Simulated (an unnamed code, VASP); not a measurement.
TiTe in VASP and in the unnamed code

The input INCAR:

```
PREC     = Accurate       # precision mode
ENCUT    = 500            # plane-wave cutoff, eV
EDIFF    = 1E-6           # SCF threshold, eV
ISMEAR   = 0              # smearing method
SIGMA    = 0.05           # smearing width, eV
LREAL    = False          # projectors in reciprocal space
LASPH    = True           # aspherical terms in the spheres
NELM     = 200            # most SCF steps
ALGO     = Normal         # electronic algorithm
ISIF     = 2              # what is computed and relaxed
LWAVE    = False          # write WAVECAR
LCHARG   = False          # write CHGCAR
ISPIN    = 2              # spin polarisation
MAGMOM   = 1.95 -0.03     # initial moments
LORBIT   = 11             # projections on sites
LMAXMIX  = 4              # l up to which the mixer works
LDAU     = True           # DFT+U
LDAUTYPE = 1            
LDAUL    = 2 -1           # shell
LDAUU    = 8 0            # U, eV
LDAUJ    = 0.5 0        
LDAUPRINT= 1            
GGA      = PE             # functional
NBANDS   = 20             # bands
GGA_COMPAT= False
```

KPOINTS

```
regular mesh
0
Gamma
  5 5 5
```

The input POSCAR:

```
TiTe
1.0
    0.0000000000      3.0500668100      3.0500668100
    3.0500668100      0.0000000000      3.0500668100
    3.0500668100      3.0500668100      0.0000000000
Ti Te
1 1
Direct
    0.5000000000      0.5000000000      0.5000000000
    0.0000000000      0.0000000000      0.0000000000
```

Input for the unnamed code:

```yaml
crystal:
  lattice:
    - [0.0, 3.05006681, 3.05006681]
    - [3.05006681, 0.0, 3.05006681]
    - [3.05006681, 3.05006681, 0.0]
  atoms:
    - { symbol: Ti, position: [0.5, 0.5, 0.5], spin: 2.0 }
    - { symbol: Te, position: [0.0, 0.0, 0.0] }
basis:
  ecutwfc: 420
  ecutrho_ratio: 4
kpoints:
  mp_grid: { grid: [5, 5, 5] }
hamiltonian:
  xc: pbe
  hubbard:
    sites:
      - { site: 0, l: d, u: 8.0, j: 0.5, starting_ns: [{ spin: up, occupation_matrix: s0up }, { spin: down, occupation_matrix: s0down }] }
    occupation_matrices:
      s0up:
        matrix:
          - [0.6996, -0.32534, -0.06253, -0.24232, 0.12365]
          - [-0.32534, 0.41261, -0.3284, -0.06856, 0.02111]
          - [-0.06253, -0.3284, 0.56785, 0.30151, -0.13286]
          - [-0.24232, -0.06856, 0.30151, 0.25021, -0.10666]
          - [0.12365, 0.02111, -0.13286, -0.10666, 0.06972]
      s0down:
        matrix:
          - [0.02, 0.0, 0.0, 0.0, 0.0]
          - [0.0, 0.02, 0.0, 0.0, 0.0]
          - [0.0, 0.0, 0.02, 0.0, 0.0]
          - [0.0, 0.0, 0.0, 0.02, 0.0]
          - [0.0, 0.0, 0.0, 0.0, 0.02]
    ns_hold: { iters: 12 }
scf:
  occupations: { method: gaussian, width: 0.05 }
  lower_state_search: "off"
  max_iter: 150
output:
  forces: true
  stress: true
  eigenvalues: true
  populations: true
  hubbard: { sites: [{ site: 0, l: d }] }
  write_density: true
  write_potential: true
  elf: true
  volumetric_format: npy
magnetization:
  spin_polarized: true
```

Alike in both runs: task single point; functional PBE; k mesh 5 × 5 × 5; occupations gaussian, width 0.05 eV; collinear spin; Hubbard terms Ti d U = 8.0 eV, J = 0.5 eV.

|  | VASP | unnamed code |
| --- | --- | --- |
| version | VASP 6.6.1 | unnamed code |
| potentials or method | VASP PAW PBE potentials, release 64 (Ti_sv, Te), cutoff 500 eV | scalar-relativistic, plane waves, PAW |
| valence electrons in the cell | 18 | 28 |

The unnamed code gave:

```
pressure (GPa)                                                : 3.6
net moment per atom (μB)                                      : 1.00
size of the moment on the site where the two differ most (μB) : 0.03
```

Task: Estimate VASP's values.

Result: Pressure (GPa): -1.3; net moment per atom (μB): 1.00; size of the moment on the site where the two differ most (μB): 0.10.

Site moments also hang on the region over which each program counts them. The programs project onto different local orbitals, so the same U acts differently, and such runs can settle in different states. VASP's potentials hold 18 valence electrons a cell and the unnamed code's 28, so a difference there can come from the potentials and not from the codes. The unnamed code's warnings: specified occupation not kept, symmetry narrowed by occupation matrices.

Spin-orbit coupling is off throughout.

How long it took:

|  | VASP | unnamed code |
| --- | --- | --- |
| wall time | not given | 14 s |
| run on | 1 core | 2 threads |
| processor | Intel Xeon 6975P-C (Granite Rapids) | AMD EPYC 9R45 (Zen 5) |
| launch command | `mpirun -np 1 vasp_std > vasp.out` | `dft run input.yaml --threads 2 --pin off --max-ram 3072MiB --backend cpu --events-out ev --progress --plain --runs-dir out` |

Each run was timed once on a shared host, so it is rough. A run may also have computed things that aren't shown. The unnamed code was a development build.
